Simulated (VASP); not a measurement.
Input of a VASP 6.6.1 run:

Contents of INCAR:

```
SYSTEM = AlH3
PREC     = Accurate       ! precision mode
ENCUT    = 500            ! plane-wave cutoff, eV
EDIFF    = 1E-7           ! SCF threshold, eV
ISMEAR   = 0              ! smearing method
SIGMA    = 0.1            ! smearing width, eV
LREAL    = .FALSE.        ! projectors in reciprocal space
LASPH    = .TRUE.         ! aspherical terms in the spheres
NELM     = 120            ! most SCF steps
ALGO     = Normal         ! electronic algorithm
ISIF     = 3              ! what is computed and relaxed
LWAVE    = .FALSE.        ! write WAVECAR
LCHARG   = .FALSE.        ! write CHGCAR
GGA      = PE             ! functional
IBRION   = 2              ! ionic algorithm
NSW      = 100            ! ionic steps
EDIFFG   = -0.01          ! ionic threshold
GGA_COMPAT= .FALSE.      
NELMIN   = 4
```

The input KPOINTS:

```
Automatic mesh
0
G
  20 20 20
  0 0 0
```

File POSCAR:

```
AlH3
1.0
   -1.3039487398      2.8089003056      2.9158677370
    1.3039487398     -2.8089003056      2.9158677370
    1.3039487398      2.8089003056     -2.9158677370
Al H
1 3
Direct
    0.5000000000      0.5000000000      0.0000000000
    0.1741775417      0.5000000000      0.6741775417
    0.8258224583      0.5000000000      0.3258224583
    0.0000000000      0.5000000000      0.5000000000
```

Potentials or basis: VASP PAW PBE potentials, release 64 (Al, H).

Run with:

```sh
$ cat potpaw_PBE.64/Al/POTCAR potpaw_PBE.64/H/POTCAR > POTCAR
$ mpirun -np 1 vasp_std > vasp.out
```

Problem. What does it give for the relaxed cell?

Solution. a = 4.173 Å, b = 4.173 Å, c = 4.173 Å, α = 143.55°, β = 94.83°, γ = 96.40°.

Problem. Estimate the band gap on the k mesh.

Solution. Zero (bands 3 and 4 overlap by 2.40 eV).

Problem. What does it give for the relaxed volume?

Solution. 10.25 Å³/atom.

Final structure:
```
Al H
1.0
    -1.30517    2.82420    2.78180
     1.30517   -2.82420    2.78180
     1.30517    2.82420   -2.78180
Al H
1 3
Direct
  0.50000 0.50000 0.00000
  0.17456 0.50000 0.67456
  0.82544 0.50000 0.32544
  0.00000 0.50000 0.50000
```

The PBE cell relaxation behind this (4 atoms in its input) took 23 min on one MPI rank of Intel Xeon Platinum 8259CL (Skylake/Cascade Lake). The host was shared with other jobs.
